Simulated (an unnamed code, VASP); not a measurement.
# MnHg in VASP and in the unnamed code

```xyz
2
Lattice="3.2047 0.0000 0.0000 0.0000 3.2047 0.0000 0.0000 0.0000 3.5471" Properties=species:S:1:pos:R:3 pbc="T T T"
Mn    1.6024    1.6024    1.7735
Hg    0.0000    0.0000    0.0000
```

Change from the starting cell: stretched by +7 % along [0.0, 0.0, 1.0] at fixed volume; spin-orbit coupling, moments along 110, PAW files.

Alike in both runs: task single point; functional PBE; k mesh 9 × 9 × 9; occupations fermi-dirac, width 0.1 eV; non-collinear spin, spin-orbit coupling.

|  | VASP | unnamed code |
| --- | --- | --- |
| version | VASP 6.6.1 | unnamed code |
| potentials or method | VASP PAW PBE potentials, release 64 (Mn_pv, Hg) | PAW with the unnamed code's default frozen-core files, fully relativistic files with spin-orbit coupling |
| plane-wave cutoff (eV) | 520 | 420 |
| valence electrons in the cell | 25 | 35 |

|  | VASP | unnamed code | unnamed code less VASP |
| --- | --- | --- | --- |
| net moment per atom (μB) | 1.93 | 1.93 | -0.002 |

VASP's potentials hold 25 valence electrons a cell and the unnamed code's 35, so a difference there can come from the potentials and not from the codes.

Run times:

|  | VASP | unnamed code |
| --- | --- | --- |
| wall time | not given | 39 s |
| run on | 1 core | 2 threads |
| processor | Intel Xeon 8259CL | Arm Neoverse V1 |
| launch command | `mpirun -np 1 vasp_ncl > vasp.out` | `dft run input.yaml --threads 2 --pin off --max-ram 4096MiB --backend cpu --events-out ev --progress --plain --runs-dir out` |

Each run was timed once on a shared host, so it is rough. A run may also have computed things that aren't shown. The unnamed code was a development build.
